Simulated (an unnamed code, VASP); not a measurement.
**AlAs: VASP beside the unnamed code**

```
As Al
1.0
     0.00000    2.83040    2.83040
     2.83040    0.00000    2.83040
     2.83040    2.83040    0.00000
As Al
1 1
Direct
  0.75000 0.75000 0.75000
  0.00000 0.00000 0.00000
```

Alike in both runs: task single point; functional PBEsol; k mesh 6 × 6 × 6; occupations fermi-dirac, width 0.05 eV; no spin polarisation.

|  | VASP | unnamed code |
| --- | --- | --- |
| version | VASP 6.6.1 | unnamed code |
| potentials or method | VASP PAW PBE potentials, release 64 (As, Al), cutoff 500 eV | all-electron PAW datasets made for the crystal |

|  | VASP | unnamed code | unnamed code less VASP |
| --- | --- | --- | --- |
| gap on the k mesh at the Fermi level (eV) | 1.31 | 1.33 | +0.011 |
| least direct gap on the mesh (eV) | 1.98 | 1.96 | -0.017 |
| pressure (GPa) | 0.8 | 0.5 | -0.30 |

VASP's potentials were made for PBE, not for PBEsol. The unnamed code ran all-electron here, and VASP with PAW potentials.

Time and hardware:

- unnamed code: 12 s of wall time on 2 threads of an AMD EPYC (Zen 3), started by `dft run input.yaml --threads 2 --pin off --max-ram 8192MiB --backend cpu --events-out ev --progress --plain --runs-dir out`.

Each time is that of a single run on a shared host, so it is rough. A run may also have computed things that aren't shown. The unnamed code was a development build.
